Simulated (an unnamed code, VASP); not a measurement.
# GeSb4Te4: VASP beside the unnamed code

```xyz
9
Lattice="-4.3300 0.0000 0.0000 -2.1650 -3.7499 0.0000 -1.7320 0.0000 17.6486" Properties=species:S:1:pos:R:3 pbc="T T T"
Ge    0.0000    0.0000   10.9254
Sb   -2.1650   -1.2500    2.8794
Sb   -4.3300   -2.4999    1.3228
Sb   -4.3300   -2.4999    7.2327
Sb   -2.1650   -1.2500   14.6180
Te   -2.1650   -1.2500    9.2403
Te   -4.3300   -2.4999   12.6105
Te   -6.4950   -3.7499    5.5243
Te    0.0000    0.0000   16.3264
```

Alike in both runs: task single point; functional PBE; k mesh 9 × 9 × 2; occupations gaussian, width 0.03 eV; no spin polarisation.

```csv
,VASP,unnamed code
version,VASP 6.6.1,unnamed code
potentials or method,"VASP PAW PBE potentials, release 64 (Ge_d, Sb, Te)","scalar-relativistic, plane waves, PAW"
plane-wave cutoff (eV),520,420
valence electrons in the cell,58,138
```

The unnamed code gave:

| Property | Result |
| --- | --- |
| gap on the k mesh at the Fermi level (eV) | 0.06 |
| least direct gap on the mesh (eV) | 0.14 |
| pressure (GPa) | 0.9 |
| traceless stress, the component that is largest in VASP (GPa) | 1.20 |
| rms of the force components (eV/Å) | 0.265 |

Q: Which values does VASP return?

A: gap on the k mesh at the Fermi level (eV): 0.05; least direct gap on the mesh (eV): 0.14; pressure (GPa): 0.9; traceless stress, the component that is largest in VASP (GPa): 1.19; rms of the force components (eV/Å): 0.260.

Atom by atom the forces differ by 0.015 eV/Å (rms over components). VASP's potentials hold 58 valence electrons a cell and the unnamed code's 138, so a difference there can come from the potentials and not from the codes.

Neither program's run includes spin-orbit coupling.

How long it took:

|  | VASP | unnamed code |
| --- | --- | --- |
| wall time | not given | 30 s |
| run on | 1 core | 2 threads |
| processor | virtual AMD Turin | AMD EPYC 9R45 (Zen 5) |
| launch command | `mpirun -np 1 vasp_std > vasp.out` | `dft run input.yaml --threads 2 --pin off --max-ram 5120MiB --backend cpu --events-out ev --progress --plain --runs-dir out` |

Each run was timed once on a host shared with other jobs, which can slow it. A time includes anything else that the run computed. The unnamed code was a development build. These times show the scale of the cost.
